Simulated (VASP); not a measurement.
# K in VASP: single point with PBE

Aim: the single point of K with PBE.

Program: VASP 6.6.1. These are calculated values, not measurements. Logs are shortened: lines on timing, memory, paths and dates and some standing lists are left out, and cuts for length are marked.

## 1. The cell of the first run

The cell holds a sublattice, 1 atom: a = 7.884 Å, b = 7.884 Å, c = 7.884 Å, α = 60.00°, β = 60.00°, γ = 60.00°.

## 2. Single point, PBE

The input, INCAR:

```
  PREC = Accurate
  ENCUT = 400
  EDIFF = 1E-6
  ISMEAR = 0
  SIGMA = 0.1
  LREAL = F
  LASPH = T
  NELM = 120
  ALGO = Normal
  ISIF = 2
  LWAVE = F
  LCHARG = F
  GGA = PE
  NBANDS = 10
  GGA_COMPAT = F
```

The input, KPOINTS:

```
regular mesh
0
Gamma
  4 4 4
```

The input, POSCAR:

```
K
1.0
    0.0000000000      5.5746470000      5.5746470000
    5.5746470000      0.0000000000      5.5746470000
    5.5746470000      5.5746470000      0.0000000000
K
1
Direct
    0.5000000000      0.5000000000      0.5000000000
```

Potentials or basis: VASP PAW PBE potentials, release 64 (K_sv).

Started as:

```sh
$ cat potpaw_PBE.64/K_sv/POTCAR > POTCAR
$ mpirun -np 1 vasp_std > vasp.out
```

OUTCAR:

```text
PREC = Accurate
   ENCUT = 400
   EDIFF = 1E-6
   ISMEAR = 0
   LREAL = F
   LASPH = T
   NELM = 120
   ISIF = 2
   GGA = PE

 ion  position               nearest neighbor table
   1  0.500  0.500  0.500-

  LATTYP: Found a face centered cubic cell.
 ALAT       =    11.1492940000

  Lattice vectors:

 A1 = (   0.0000000000,   5.5746470000,   5.5746470000)
 A2 = (   5.5746470000,   0.0000000000,   5.5746470000)
 A3 = (   5.5746470000,   5.5746470000,   0.0000000000)

Analysis of symmetry for initial positions (statically):
=====================================================================
 Subroutine PRICEL returns:
 Original cell was already a primitive cell.

 Routine SETGRP: Setting up the symmetry group for a
 face centered cubic supercell.

 Subroutine GETGRP returns: Found 48 space group operations
 (whereof 48 operations were pure point group operations)
 out of a pool of 48 trial point group operations.

The static configuration has the point symmetry O_h .

Analysis of symmetry for dynamics (positions and initial velocities):
=====================================================================
 Subroutine PRICEL returns:
 Original cell was already a primitive cell.

 Routine SETGRP: Setting up the symmetry group for a
 face centered cubic supercell.

 Subroutine GETGRP returns: Found 48 space group operations
 (whereof 48 operations were pure point group operations)
 out of a pool of 48 trial point group operations.

The dynamic configuration has the point symmetry O_h .

 Subroutine INISYM returns: Found 48 space group operations
 (whereof 48 operations are pure point group operations),
 and found     1 'primitive' translations

----------------------------------------------------------------------------------------

                                     Primitive cell

  volume of cell :     346.4831

  direct lattice vectors                    reciprocal lattice vectors
     0.000000000  5.574647000  5.574647000    -0.089691778  0.089691778  0.089691778
     5.574647000  0.000000000  5.574647000     0.089691778 -0.089691778  0.089691778
     5.574647000  5.574647000  0.000000000     0.089691778  0.089691778 -0.089691778

  length of vectors
     7.883741393  7.883741393  7.883741393     0.155350716  0.155350716  0.155350716

  position of ions in fractional coordinates (direct lattice)
     0.500000000  0.500000000  0.500000000

  ion indices of the primitive-cell ions
   primitive index   ion index
                 1           1

----------------------------------------------------------------------------------------

 KPOINTS: regular mesh

Automatic generation of k-mesh.
 Grid dimensions read from file:
 generate k-points for:    4    4    4

 Generating k-lattice:

  Cartesian coordinates                     Fractional coordinates (reciprocal lattice)
    -0.022422944  0.022422944  0.022422944     0.250000000  0.000000000  0.000000000
     0.022422944 -0.022422944  0.022422944     0.000000000  0.250000000  0.000000000
     0.022422944  0.022422944 -0.022422944     0.000000000  0.000000000  0.250000000

  Length of vectors
     0.038837679  0.038837679  0.038837679

  Shift w.r.t. Gamma in fractional coordinates (k-lattice)
     0.000000000  0.000000000  0.000000000

 Subroutine IBZKPT returns following result:
 ===========================================

 Found      8 irreducible k-points:

 Following reciprocal coordinates:
            Coordinates               Weight
  0.000000  0.000000  0.000000      1.000000
  0.250000  0.000000  0.000000      8.000000
  0.500000  0.000000  0.000000      4.000000
  0.250000  0.250000  0.000000      6.000000
  0.500000  0.250000  0.000000     24.000000
 -0.250000  0.250000  0.000000     12.000000
  0.500000  0.500000  0.000000      3.000000
 -0.250000  0.500000  0.250000      6.000000
   k-points           NKPTS =      8   k-points in BZ     NKDIM =      8   number of bands    NBANDS=     10
   number of dos      NEDOS =    301   number of ions     NIONS =      1
   total plane-waves  NPLWV = 157464
   dimension x,y,z NGX =    54 NGY =   54 NGZ =   54
   dimension x,y,z NGXF=   108 NGYF=  108 NGZF=  108
   ions per type =               1
   NGX,Y,Z   is equivalent  to a cutoff of  11.39, 11.39, 11.39 a.u.
   NGXF,Y,Z  is equivalent  to a cutoff of  22.77, 22.77, 22.77 a.u.
 SYSTEM =  unknown system
   PREC   = accura    normal or accurate (medium, high low for compatibility)
   ISTART =      0    job   : 0-new  1-cont  2-samecut
   ICHARG =      2    charge: 1-file 2-atom 10-const
   ISPIN  =      1    spin polarized calculation?
   LNONCOLLINEAR =      F non collinear calculations
   LSORBIT =      F    spin-orbit coupling
   LASPH  =      T    aspherical Exc in radial PAW
   ENCUT  =  400.0 eV  29.40 Ry    5.42 a.u.  12.86 12.86 12.86*2*pi/ulx,y,z
   NELM   =    120;   NELMIN=  2; NELMDL= -5     # of ELM steps
   EDIFF  = 0.1E-05   stopping-criterion for ELM
   LREAL  =      F    real-space projection
   EDIFFG = 0.1E-04   stopping-criterion for IOM
   NSW    =      0    number of steps for IOM
   IBRION =     -1    ionic relax: 0-MD 1-quasi-New 2-CG
   NFREE  =      0    steps in history (QN), initial steepest desc. (CG)
   ISIF   =      2    stress and relaxation
   ISYM   =      2    0-nonsym 1-usesym 2-fastsym
   POTIM  = 0.5000    time-step for ionic-motion
   TEBEG  =    0.0;   TEEND  =   0.0 temperature during run
   PSTRESS=    0.0 pullay stress
   NELECT =       9.0000    total number of electrons
   NUPDOWN=      -1.0000    fix difference up-down
   EMIN   =  10.00;   EMAX   =-10.00  energy-range for DOS
   EFERMI =   0.00;   METHOD = LEGACY
   ISMEAR =     0;   SIGMA  =   0.10  broadening in eV -4-tet -1-fermi 0-gaus
   EFERMI_NEDOS =   21; number of points for ismear=-14 and -15
   IALGO  =     38    algorithm
   IMIX   =      4    mixing-type and parameters
     AMIX     =   0.40;   BMIX     =  1.00
     AMIX_MAG =   1.60;   BMIX_MAG =  1.00
  volume/ion in A,a.u.               =     346.48      2338.18
  Fermi-wavevector in a.u.,A,eV,Ry     =   0.484836  0.916207  3.198268  0.235066
  Thomas-Fermi vector in A             =   1.484743
   LORBIT       =      0    0 simple, 1 ext, 2 COOP (PROOUT), +10 PAW based schemes
   GGA     = PE    functional components
   LHFCALC =     F    Hartree Fock is set to
   AEXX    =    0.0000 exact exchange contribution
   IVDW    =     0    specifies the selected vdW correction
   LEPSILON=     F    determine dielectric tensor
   LRPA    =     F    only Hartree local field effects (RPA)
 non-spin polarized calculation
 Gauss-broadening in eV      SIGMA  =   0.10
  energy-cutoff  :      400.00
  volume of cell :      346.48
 maximum number of plane-waves:      6346
 NGX is ok and might be reduce to    54
   NGX = 25   NGY = 25   NGZ = 25

 number of electron       9.0000000 magnetization

 Free energy of the ion-electron system (eV)
  ---------------------------------------------------
  ext. energy  EPLUGINS =         0.00000000
  ---------------------------------------------------
  free energy    TOTEN  =        -0.27135215 eV

  energy without entropy =       -0.25090970  energy(sigma->0) =       -0.26113093

 E-fermi :  -1.7134     XC(G=0):  -2.9049

 val. band max:       -1.7224819939   @ k =   0.5000   0.0000   0.0000
 cond. band min:      -1.6426923888   @ k =   0.5000   0.2500   0.0000
 fundamental gap:      0.0797896052
 Fermi energy:        -1.7133904722

 k-point     1 :       0.0000    0.0000    0.0000
  band No.  band energies     occupation
      1     -34.9398      2.00000
      2     -18.4018      2.00000
      3     -18.4018      2.00000
      4     -18.4018      2.00000
      5      -2.3538      2.00000
      6       0.9497      0.00000
      7       0.9497      0.00000
      8       0.9498      0.00000
      9       1.0791      0.00000
     10       1.0791      0.00000

 k-point     2 :       0.2500    0.0000    0.0000
  band No.  band energies     occupation
      1     -34.9398      2.00000
      2     -18.4018      2.00000
      3     -18.4018      2.00000
      4     -18.4018      2.00000
      5      -2.1405      2.00000
      6      -0.2230      0.00000
      7       0.7614      0.00000
      8       0.7614      0.00000
      9       0.8802      0.00000
     10       1.1434      0.00000

 k-point     3 :       0.5000    0.0000    0.0000
  band No.  band energies     occupation
      1     -34.9398      2.00000
      2     -18.4018      2.00000
      3     -18.4018      2.00000
      4     -18.4018      2.00000
      5      -1.7225      1.10230
      6      -1.0560      0.00000
      7       0.7508      0.00000
      8       0.7746      0.00000
      9       0.7746      0.00000
     10       0.8714      0.00000

 k-point     4 :       0.2500    0.2500    0.0000
  band No.  band energies     occupation
      1     -34.9398      2.00000
      2     -18.4018      2.00000
      3     -18.4018      2.00000
      4     -18.4018      2.00000
      5      -2.0676      2.00000
      6       0.0974      0.00000
      7       0.3807      0.00000
      8       0.3807      0.00000
      9       0.4717      0.00000
     10       0.6830      0.00000

 k-point     5 :       0.5000    0.2500    0.0000
  band No.  band energies     occupation
      1     -34.9398      2.00000
      2     -18.4018      2.00000
      3     -18.4018      2.00000
      4     -18.4018      2.00000
      5      -1.6427      0.31740
      6      -0.7585      0.00000
      7      -0.2187      0.00000
      8       0.3240      0.00000
      9       0.4374      0.00000
     10       1.2822      0.00000

 k-point     6 :      -0.2500    0.2500    0.0000
  band No.  band energies     occupation
      1     -34.9398      2.00000
      2     -18.4018      2.00000
      3     -18.4018      2.00000
      4     -18.4018      2.00000
      5      -1.8107      1.83104
      6      -0.5089      0.00000
      7      -0.3385      0.00000
      8       0.6011      0.00000
      9       0.7310      0.00000
     10       1.3695      0.00000

 k-point     7 :       0.5000    0.5000    0.0000
  band No.  band energies     occupation
      1     -34.9398      2.00000
      2     -18.4018      2.00000
      3     -18.4018      2.00000
      4     -18.4018      2.00000
      5      -1.4534      0.00024
      6      -0.8735      0.00000
      7       0.1490      0.00000
      8       0.1490      0.00000
      9       0.2140      0.00000
     10       0.2237      0.00000

 k-point     8 :      -0.2500    0.5000    0.2500
  band No.  band energies     occupation
      1     -34.9398      2.00000
      2     -18.4018      2.00000
      3     -18.4018      2.00000
      4     -18.4018      2.00000
      5      -1.3982      0.00001
      6      -0.6040      0.00000
      7      -0.6040      0.00000
      8      -0.4057      0.00000
      9       1.3011      0.00000
     10       1.3034      0.00000

------------------------ aborting loop because EDIFF is reached ----------------------------------------

  FORCE on cell =-STRESS in cart. coord.  units (eV):
  Direction    XX          YY          ZZ          XY          YZ          ZX
  --------------------------------------------------------------------------------------
  -------------------------------------------------------------------------------------
  Total       -0.4425813     -0.4425813     -0.4425813     -0.0000000     -0.0000000     -0.0000000
  in kB       -2.0465461     -2.0465461     -2.0465461     -0.0000000     -0.0000000     -0.0000000
  external PRESSURE =      -2.0465461 kB  Pullay stress =       0.0000000 kB

 VOLUME and BASIS-vectors are now :
 -----------------------------------------------------------------------------
  energy-cutoff  :      400.00
  volume of cell :      346.48
      direct lattice vectors                 reciprocal lattice vectors
     0.000000000  5.574647000  5.574647000    -0.089691778  0.089691778  0.089691778
     5.574647000  0.000000000  5.574647000     0.089691778 -0.089691778  0.089691778
     5.574647000  5.574647000  0.000000000     0.089691778  0.089691778 -0.089691778

 POSITION                                       TOTAL-FORCE (eV/Angst)
 -----------------------------------------------------------------------------------
      5.57465      5.57465      5.57465        -0.000000      0.000000      0.000000
 -----------------------------------------------------------------------------------
    total drift:                                0.000000      0.000000     -0.000000

  FREE ENERGIE OF THE ION-ELECTRON SYSTEM (eV)
  ---------------------------------------------------
  free  energy   TOTEN  =        -0.2713521521 eV

  energy  without entropy=       -0.2509097041  energy(sigma->0) =       -0.26113093
```

It took 76 s on 1 thread of AMD EPYC 7R13, shared host; peak memory 0.33 GiB.

What came out:

* Free energy: -0.2714 eV
* Pressure: -0.2 GPa
